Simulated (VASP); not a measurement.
# CrB3S2 (P6/mmm) in VASP: further runs

CrB3S2 is run at these levels: PBE; tasks: single point.

All numbers are computed with VASP 6.6.1; they aren't measurements. Logs are shortened: lines on timing, memory, paths and dates and some standing lists are left out, and cuts for length are marked.

## (1) The cell of the first run

It takes space group P6/mmm (No. 191, hexagonal). Conventional cell: a = 4.169 Å, b = 4.169 Å, c = 7.177 Å, α = 90.00°, β = 90.00°, γ = 120.00°. Cr (site symmetry 6/mmm) has 2 B at 2.01 Å and 6 S at 2.41 Å within 2.7 Å. Within 2.1 Å of B (site symmetry 6/mmm) lie 2 B at 1.58 Å. Within 2.1 Å of B (site symmetry 6mm) lie 1 B at 1.58 Å and 1 Cr at 2.01 Å. Within 3.2 Å of S (site symmetry -6m2) lie 3 S at 2.41 Å and 3 Cr at 2.41 Å and 6 B at 3.14 Å.

The cell was built from a structure type or drawn by symmetry, and may not be a known phase.

## (2) Single point, PBE

Contents of INCAR:

```
SYSTEM = CrB3S2
PREC = Accurate
ENCUT = 520
EDIFF = 1E-6
ISMEAR = 0
SIGMA = 0.1
LREAL = .FALSE.
LASPH = .TRUE.
NELM = 80
ALGO = Normal
ISIF = 2
LWAVE = .FALSE.
LCHARG = .FALSE.
GGA = PE
NBANDS = 26
```

Contents of KPOINTS:

```
Automatic mesh
0
G
  6 6 4
  0 0 0
```

Contents of POSCAR:

```
CrB3S2
1.0
    4.1688816521      0.0000000000      0.0000000000
   -2.0844408261      3.6103574161      0.0000000000
    0.0000000000      0.0000000000      7.1773073501
Cr B S
1 3 2
Direct
    0.0000000000      0.0000000000      0.5000000000
    0.0000000000      0.0000000000      0.0000000000
    0.0000000000      0.0000000000      0.7803332799
    0.0000000000      0.0000000000      0.2196667201
    0.3333333333      0.6666666667      0.5000000000
    0.6666666667      0.3333333333      0.5000000000
```

Potentials or basis: VASP PAW PBE potentials, release 64 (Cr_pv, B, S).

Started as:

```console
cat potpaw_PBE.64/Cr_pv/POTCAR potpaw_PBE.64/B/POTCAR potpaw_PBE.64/S/POTCAR > POTCAR
mpirun -np 1 vasp_std > vasp.out
```

OUTCAR:

```text
SYSTEM = CrB3S2
   PREC = Accurate
   ENCUT = 520
   EDIFF = 1E-6
   ISMEAR = 0
   LREAL = .FALSE.
   LASPH = .TRUE.
   NELM = 80
   ISIF = 2
   GGA = PE

 ion  position               nearest neighbor table
   1  0.000  0.000  0.500-   3 2.01   4 2.01   5 2.41   6 2.41   6 2.41   5 2.41   6 2.41   5 2.41

   2  0.000  0.000  0.000-   3 1.58   4 1.58
   3  0.000  0.000  0.780-   2 1.58   1 2.01
   4  0.000  0.000  0.220-   2 1.58   1 2.01
   5  0.333  0.667  0.500-   6 2.41   6 2.41   1 2.41   1 2.41   1 2.41   6 2.41
   6  0.667  0.333  0.500-   5 2.41   5 2.41   1 2.41   1 2.41   1 2.41   5 2.41

  LATTYP: Found a hexagonal cell.
 ALAT       =     4.1688816521
 C/A-ratio  =     1.7216385470

  Lattice vectors:

 A1 = (   4.1688816521,   0.0000000000,   0.0000000000)
 A2 = (  -2.0844408261,   3.6103574161,   0.0000000000)
 A3 = (   0.0000000000,   0.0000000000,   7.1773073501)

Analysis of symmetry for initial positions (statically):
=====================================================================
 Subroutine PRICEL returns:
 Original cell was already a primitive cell.

 Routine SETGRP: Setting up the symmetry group for a
 hexagonal supercell.

 Subroutine GETGRP returns: Found 24 space group operations
 (whereof 24 operations were pure point group operations)
 out of a pool of 24 trial point group operations.

The static configuration has the point symmetry D_6h.

Analysis of symmetry for dynamics (positions and initial velocities):
=====================================================================
 Subroutine PRICEL returns:
 Original cell was already a primitive cell.

 Routine SETGRP: Setting up the symmetry group for a
 hexagonal supercell.

 Subroutine GETGRP returns: Found 24 space group operations
 (whereof 24 operations were pure point group operations)
 out of a pool of 24 trial point group operations.

The dynamic configuration has the point symmetry D_6h.

 Subroutine INISYM returns: Found 24 space group operations
 (whereof 24 operations are pure point group operations),
 and found     1 'primitive' translations

----------------------------------------------------------------------------------------

                                     Primitive cell

  volume of cell :     108.0267

  direct lattice vectors                    reciprocal lattice vectors
     4.168881652  0.000000000  0.000000000     0.239872485  0.138490444  0.000000000
    -2.084440826  3.610357416  0.000000000     0.000000000  0.276980887  0.000000000
     0.000000000  0.000000000  7.177307350     0.000000000  0.000000000  0.139328017

  length of vectors
     4.168881652  4.168881652  7.177307350     0.276980887  0.276980887  0.139328017

  position of ions in fractional coordinates (direct lattice)
     0.000000000  0.000000000  0.500000000
     0.000000000  0.000000000  0.000000000
     0.000000000  0.000000000  0.780333280
     0.000000000  0.000000000  0.219666720
     0.333333333  0.666666667  0.500000000
     0.666666667  0.333333333  0.500000000

  ion indices of the primitive-cell ions
   primitive index   ion index
                 1           1
                 2           2
                 3           3
                 4           4
                 5           5
                 6           6

----------------------------------------------------------------------------------------

 KPOINTS: Automatic mesh

Automatic generation of k-mesh.
 Grid dimensions read from file:
 generate k-points for:    6    6    4

 Generating k-lattice:

  Cartesian coordinates                     Fractional coordinates (reciprocal lattice)
     0.039978747  0.023081741  0.000000000     0.166666667 -0.000000000  0.000000000
     0.000000000  0.046163481  0.000000000     0.000000000  0.166666667  0.000000000
     0.000000000  0.000000000  0.034832004     0.000000000  0.000000000  0.250000000

  Length of vectors
     0.046163481  0.046163481  0.034832004

  Shift w.r.t. Gamma in fractional coordinates (k-lattice)
     0.000000000  0.000000000  0.000000000

 Subroutine IBZKPT returns following result:
 ===========================================

 Found     21 irreducible k-points:

 Following reciprocal coordinates:
            Coordinates               Weight
  0.000000  0.000000  0.000000      1.000000
  0.166667 -0.000000  0.000000      6.000000
  0.333333  0.000000  0.000000      6.000000
  0.500000 -0.000000  0.000000      3.000000
  0.166667  0.166667  0.000000      6.000000
  0.333333  0.166667  0.000000     12.000000
[... 13 lines left out ...]
  0.333333  0.166667  0.500000     12.000000
  0.333333  0.333333  0.500000      2.000000
   k-points           NKPTS =     21   k-points in BZ     NKDIM =     21   number of bands    NBANDS=     26
   number of dos      NEDOS =    301   number of ions     NIONS =      6
   total plane-waves  NPLWV =  55296
   dimension x,y,z NGX =    32 NGY =   32 NGZ =   54
   dimension x,y,z NGXF=    64 NGYF=   64 NGZF=  108
   ions per type =               1   3   2
   NGX,Y,Z   is equivalent  to a cutoff of  12.76, 12.76, 12.51 a.u.
   NGXF,Y,Z  is equivalent  to a cutoff of  25.52, 25.52, 25.02 a.u.
 SYSTEM =  CrB3S2
   PREC   = accura    normal or accurate (medium, high low for compatibility)
   ISTART =      0    job   : 0-new  1-cont  2-samecut
   ICHARG =      2    charge: 1-file 2-atom 10-const
   ISPIN  =      1    spin polarized calculation?
   LNONCOLLINEAR =      F non collinear calculations
   LSORBIT =      F    spin-orbit coupling
   LASPH  =      T    aspherical Exc in radial PAW
   ENCUT  =  520.0 eV  38.22 Ry    6.18 a.u.   7.75  7.75 13.35*2*pi/ulx,y,z
   NELM   =     80;   NELMIN=  2; NELMDL= -5     # of ELM steps
   EDIFF  = 0.1E-05   stopping-criterion for ELM
   LREAL  =      F    real-space projection
   EDIFFG = 0.1E-04   stopping-criterion for IOM
   NSW    =      0    number of steps for IOM
   IBRION =     -1    ionic relax: 0-MD 1-quasi-New 2-CG
   NFREE  =      0    steps in history (QN), initial steepest desc. (CG)
   ISIF   =      2    stress and relaxation
   ISYM   =      2    0-nonsym 1-usesym 2-fastsym
   POTIM  = 0.5000    time-step for ionic-motion
   TEBEG  =    0.0;   TEEND  =   0.0 temperature during run
   PSTRESS=    0.0 pullay stress
   NELECT =      33.0000    total number of electrons
   NUPDOWN=      -1.0000    fix difference up-down
   EMIN   =  10.00;   EMAX   =-10.00  energy-range for DOS
   EFERMI =   0.00;   METHOD = LEGACY
   ISMEAR =     0;   SIGMA  =   0.10  broadening in eV -4-tet -1-fermi 0-gaus
   EFERMI_NEDOS =   21; number of points for ismear=-14 and -15
   IALGO  =     38    algorithm
   IMIX   =      4    mixing-type and parameters
     AMIX     =   0.40;   BMIX     =  1.00
     AMIX_MAG =   1.60;   BMIX_MAG =  1.00
  volume/ion in A,a.u.               =      18.00       121.50
  Fermi-wavevector in a.u.,A,eV,Ry     =   1.102560  2.083537 16.539777  1.215639
  Thomas-Fermi vector in A             =   2.239005
   LORBIT       =      0    0 simple, 1 ext, 2 COOP (PROOUT), +10 PAW based schemes
   GGA     = PE    functional components
   LHFCALC =     F    Hartree Fock is set to
   AEXX    =    0.0000 exact exchange contribution
   IVDW    =     0    specifies the selected vdW correction
   LEPSILON=     F    determine dielectric tensor
   LRPA    =     F    only Hartree local field effects (RPA)
 non-spin polarized calculation
 Gauss-broadening in eV      SIGMA  =   0.10
  energy-cutoff  :      520.00
  volume of cell :      108.03
 maximum number of plane-waves:      2946
 NGX is ok and might be reduce to    32
   NGX = 15   NGY = 15   NGZ = 27

 number of electron      33.0000002 magnetization

 Free energy of the ion-electron system (eV)
  ---------------------------------------------------
  ext. energy  EPLUGINS =         0.00000000
  ---------------------------------------------------
  free energy    TOTEN  =       -30.75967339 eV

  energy without entropy =      -30.73071385  energy(sigma->0) =      -30.74519362

 E-fermi :   2.4419     XC(G=0):  -8.8714

 val. band max:        2.3983461683   @ k =   0.1667  -0.0000   0.0000
 cond. band min:       2.4493325421   @ k =   0.5000  -0.0000   0.0000
 fundamental gap:      0.0509863737
 Fermi energy:         2.4419478941

 k-point     1 :       0.0000    0.0000    0.0000
  band No.  band energies     occupation
      1     -40.6898      2.00000
      2     -40.6898      2.00000
      3     -40.6616      2.00000
      4     -13.7126      2.00000
      5      -7.0662      2.00000
      6      -5.6834      2.00000
[... 18 lines left out ...]
     25       7.8458      0.00000
     26       9.7610      0.00000

 k-point     2 :       0.1667   -0.0000    0.0000
  band No.  band energies     occupation
      1     -40.6913      2.00000
      2     -40.6901      2.00000
      3     -40.6615      2.00000
      4     -13.4537      2.00000
      5      -8.1858      2.00000
      6      -5.6108      2.00000
[... 18 lines left out ...]
     25       8.5644      0.00000
     26       9.2388      0.00000

 k-point     3 :       0.3333    0.0000    0.0000
  band No.  band energies     occupation
      1     -40.6945      2.00000
      2     -40.6908      2.00000
      3     -40.6614      2.00000
      4     -12.7384      2.00000
      5      -9.7666      2.00000
      6      -5.4682      2.00000
[... 485 lines left out ...]
 k-point    20 :       0.3333    0.1667    0.5000
  band No.  band energies     occupation
      1     -40.6952      2.00000
      2     -40.6920      2.00000
      3     -40.6613      2.00000
      4     -12.1346      2.00000
      5     -10.5591      2.00000
      6      -5.3244      2.00000
[... 18 lines left out ...]
     25       9.1664      0.00000
     26       9.5106      0.00000

 k-point    21 :       0.3333    0.3333    0.5000
  band No.  band energies     occupation
      1     -40.6941      2.00000
      2     -40.6941      2.00000
      3     -40.6612      2.00000
      4     -11.3541      2.00000
      5     -11.3541      2.00000
      6      -5.7684      2.00000
[... 18 lines left out ...]
     25       9.5034      0.00000
     26       9.5034      0.00000

------------------------ aborting loop because EDIFF is reached ----------------------------------------

  FORCE on cell =-STRESS in cart. coord.  units (eV):
  Direction    XX          YY          ZZ          XY          YZ          ZX
  --------------------------------------------------------------------------------------
  -------------------------------------------------------------------------------------
  Total        0.1296045      0.1296045      0.2951290     -0.0000000      0.0000000      0.0000000
  in kB        1.9222036      1.9222036      4.3771471     -0.0000000      0.0000000      0.0000000
  external PRESSURE =       2.7405181 kB  Pullay stress =       0.0000000 kB

 VOLUME and BASIS-vectors are now :
 -----------------------------------------------------------------------------
  energy-cutoff  :      520.00
  volume of cell :      108.03
      direct lattice vectors                 reciprocal lattice vectors
     4.168881652  0.000000000  0.000000000     0.239872485  0.138490444  0.000000000
    -2.084440826  3.610357416  0.000000000     0.000000000  0.276980887  0.000000000
     0.000000000  0.000000000  7.177307350     0.000000000  0.000000000  0.139328017

 POSITION                                       TOTAL-FORCE (eV/Angst)
 -----------------------------------------------------------------------------------
      0.00000      0.00000      3.58865        -0.000000      0.000000      0.000000
      0.00000      0.00000      0.00000        -0.000000      0.000000      0.000000
      0.00000      0.00000      5.60069        -0.000000      0.000000     -0.060945
      0.00000      0.00000      1.57662        -0.000000     -0.000000      0.060945
     -0.00000      2.40690      3.58865        -0.000000      0.000000      0.000000
      2.08444      1.20345      3.58865         0.000000     -0.000000      0.000000
 -----------------------------------------------------------------------------------
    total drift:                                0.000000     -0.000000      0.000000

  FREE ENERGIE OF THE ION-ELECTRON SYSTEM (eV)
  ---------------------------------------------------
  free  energy   TOTEN  =       -30.7596733940 eV

  energy  without entropy=      -30.7307138505  energy(sigma->0) =      -30.74519362
```

Run time: 80 s. Hardware: 1 thread of Intel Xeon Platinum 8488C (Sapphire Rapids), shared host; peak memory 0.25 GiB.

What came out:

```
Free energy            : -30.7597 eV
Pressure               : 0.3 GPa
Largest force          : 0.061 eV/Å
Band gap on the k mesh : zero (an odd number of electrons rules out a gap without spin polarisation)
```

Forces in eV/Å, atoms in the order of the input:
```
Cr   0.000  0.000  0.000
B    0.000  0.000  0.000
B    0.000  0.000 -0.061
B    0.000  0.000  0.061
S    0.000  0.000  0.000
S    0.000  0.000  0.000
```

Levels at points of the mesh, in eV from the Fermi level:
```csv
k point,band 13,band 14,band 15,band 16,band 17,band 18,band 19,band 20
"(0.00, 0.00, 0.00)",-1.76,-1.01,-1.01,0.32,0.74,0.74,0.99,1.96
"(0.50, 0.00, 0.00)",-2.10,-1.29,-1.26,0.01,0.08,0.55,0.92,0.99
"(0.00, 0.00, 0.50)",-1.67,-1.23,-1.23,0.32,0.44,1.12,1.12,1.96
"(0.50, 0.00, 0.50)",-2.10,-1.55,-0.45,-0.44,0.55,0.86,0.88,0.94
```

Caveat: the run has no spin polarisation. Spin polarisation is off, so any magnetic state and its effect on volume and gap are missing.

## (3) Single point, PBE, collinear spin, ferromagnetic start

This run uses another cell than the first one, of 15.80 Å³/atom.

Contents of INCAR:

```
SYSTEM = CrB3S2
PREC = Accurate
ENCUT = 520
EDIFF = 1E-7
ISMEAR = 0
SIGMA = 0.1
LREAL = .FALSE.
LASPH = .TRUE.
NELM = 150
ALGO = Normal
ISIF = 2
LWAVE = .FALSE.
LCHARG = .FALSE.
ISPIN = 2
MAGMOM = 3 0 0 0 0 0
LORBIT = 11
LMAXMIX = 4
GGA = PE
NBANDS = 30
```

Contents of KPOINTS:

```
Automatic mesh
0
G
  6 6 2
  0 0 0
```

Contents of POSCAR:

```
CrB3S2
1.0
    3.8044010600      0.0000000000      0.0000000000
   -1.9022005300      3.2947079600      0.0000000000
    0.0000000000      0.0000000000      7.5611337100
Cr B S
1 3 2
Direct
    0.0000000000      0.0000000000      0.5000000000
    0.0000000000      0.0000000000      0.0000000000
    0.0000000000      0.0000000000      0.7288393000
    0.0000000000      0.0000000000      0.2711607000
    0.3333333300      0.6666666700      0.5000000000
    0.6666666700      0.3333333300      0.5000000000
```

Potentials or basis: VASP PAW PBE potentials, release 64 (Cr_pv, B, S).

Started as:

```console
cat potpaw_PBE.64/Cr_pv/POTCAR potpaw_PBE.64/B/POTCAR potpaw_PBE.64/S/POTCAR > POTCAR
mpirun -np 1 vasp_std > vasp.out
```

It took 2.6 min on 1 thread of Intel Xeon Platinum 8488C (Sapphire Rapids), shared host; peak memory 0.26 GiB.

Results (log left out):

```yaml
Free_energy: -25.2752 eV
Pressure: 22.4 GPa
Largest_force: 9.102 eV/Å
Net_moment: 0.00 μB per cell
Valence_electrons_inside_the_program's_atomic_spheres: Cr 12.19; B 1.40, 1.63 (each value once); S 3.73
```

Forces on the atoms (eV/Å):
```
Cr   0.000  0.000  0.000
B    0.000  0.000  0.000
B    0.000  0.000  9.102
B    0.000  0.000 -9.102
S    0.000  0.000  0.000
S    0.000  0.000  0.000
```

Stress tensor (GPa, compression positive):
```
31.19  0.00  0.00
 0.00 31.19  0.00
 0.00  0.00  4.93
```

Levels at points of the mesh, in eV from the Fermi level:
Spin up:
```csv
k point,band 12,band 13,band 14,band 15,band 16,band 17,band 18,band 19,band 20,band 21
"(0.00, 0.00, 0.00)",-2.78,-2.78,-2.76,-2.76,0.25,1.36,1.39,1.67,1.67,2.29
"(0.50, 0.00, 0.00)",-3.54,-3.29,-2.89,-1.65,-0.09,0.56,0.71,0.74,1.72,2.23
"(0.00, 0.00, 0.50)",-2.81,-2.81,-2.74,-2.74,-0.10,0.25,2.01,2.01,2.29,2.29
"(0.50, 0.00, 0.50)",-3.54,-3.35,-3.32,-1.07,-0.75,-0.18,0.72,0.75,1.45,1.62
```
Spin down:
```csv
k point,band 14,band 15,band 16,band 17,band 18,band 19
"(0.00, 0.00, 0.00)",-2.76,-2.76,0.25,1.36,1.39,1.67
"(0.50, 0.00, 0.00)",-2.89,-1.65,-0.09,0.56,0.71,0.75
"(0.00, 0.00, 0.50)",-2.74,-2.74,-0.10,0.25,2.01,2.01
"(0.50, 0.00, 0.50)",-3.32,-1.07,-0.75,-0.18,0.72,0.75
```

Caveat: the k points lie up to 0.42 Å⁻¹ apart; forces of over 1 eV/Å act on the atoms, so gaps and moduli don't describe the material at rest. With open d or f shells a metallic result of PBE can be an artefact of self-interaction; +U or a hybrid may open a gap.

[end of part 1 of 2]
